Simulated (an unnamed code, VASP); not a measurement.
**GaN: VASP beside the unnamed code**

Contents of INCAR:

```
ALGO = Normal ; EDIFF = 1E-6
ENCUT = 1330 ; GGA = CA
GGA_COMPAT = F ; ISIF = 2
ISMEAR = -1 ; LASPH = T
LCHARG = F ; LREAL = F
LWAVE = F ; NBANDS = 16
NELM = 120 ; PREC = Accurate
SIGMA = 0.05
```

Contents of KPOINTS:

```
k-points
0
Gamma
  8 8 8
```

The input POSCAR:

```
GaN
1.0
    0.0000000000      2.0965846012      2.0965846012
    2.0965846012      0.0000000000      2.0965846012
    2.0965846012      2.0965846012      0.0000000000
Ga N
1 1
Direct
    0.0000000000      0.0000000000      0.0000000000
    0.5000000000      0.5000000000      0.5000000000
```

Input for the unnamed code:

```yaml
crystal:
  lattice:
    - [0.0, 2.0965846012412714, 2.0965846012412714]
    - [2.0965846012412714, 0.0, 2.0965846012412714]
    - [2.0965846012412714, 2.0965846012412714, 0.0]
  atoms:
    - { symbol: Ga, position: [0.0, 0.0, 0.0] }
    - { symbol: "N", position: [0.5, 0.5, 0.5] }
basis:
  ecutwfc: 450.0
kpoints:
  mp_grid:
    grid: [8, 8, 8]
hamiltonian:
  xc: lda
  pseudopotentials:
    kind: paw
scf:
  occupations:
    method: fermi_dirac
    width: 0.05
output:
  stress: true
```

Alike in both runs: task single point; functional LDA; k mesh 8 × 8 × 8; occupations fermi-dirac, width 0.05 eV; no spin polarisation.

```csv
,VASP,unnamed code
version,VASP 6.6.1,unnamed code
potentials or method,"VASP PAW LDA potentials, release 64 (Ga_d, N_h), cutoff 1330 eV","plane waves, PAW"
valence electrons in the cell,18,18
```

```csv
,VASP,unnamed code,unnamed code less VASP
pressure (GPa),-0.9,-2.2,-1.27
```

LDA's correlation is that of Perdew and Zunger in VASP and of Perdew and Wang (1992) in the unnamed code.
